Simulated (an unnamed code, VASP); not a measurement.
## TaN: VASP beside the unnamed code

```
Ta N
1.0
     5.20509    0.00000    0.00000
    -2.60254    4.50774    0.00000
     0.00000    0.00000    2.90359
Ta N
3 3
Direct
  0.00000 0.00000 0.00000
  0.33333 0.66667 0.50000
  0.66667 0.33333 0.50000
  0.50000 0.00000 0.00000
  0.50000 0.50000 0.00000
  0.00000 0.50000 0.00000
```

Alike in both runs: task single point; functional PBEsol; k mesh 6 × 6 × 12; occupations gaussian, width 0.15 eV; no spin polarisation.

|  | VASP | unnamed code |
| --- | --- | --- |
| version | VASP 6.6.1 | unnamed code |
| potentials or method | VASP PAW PBE potentials, release 64 (Ta_sv_GW, N) | scalar-relativistic, plane waves, PAW |
| plane-wave cutoff (eV) | 700 | 420 |
| valence electrons in the cell | 54 | 54 |

```csv
,VASP,unnamed code,unnamed code less VASP
gap on the k mesh at the Fermi level (eV),none,none,-
pressure (GPa),0.1,0.0,-0.08
"traceless stress, the component that is largest in VASP (GPa)",0.26,0.14,-0.123
```

VASP's potentials were made for PBE, not for PBEsol. A gap of «none» marks a metal or a gap that the smearing closes.

Spin-orbit coupling is off throughout.

Time and hardware:

- unnamed code: 2.9 s of wall time on 2 threads of an Intel Xeon at 2.7 GHz, started by `dft run input.yaml --threads 2 --pin off --max-ram 5120MiB --backend cpu --events-out ev --progress --plain --runs-dir out`.

Each run was timed once on a shared host, so it is rough. A time includes anything else that the run computed. The unnamed code was a development build.
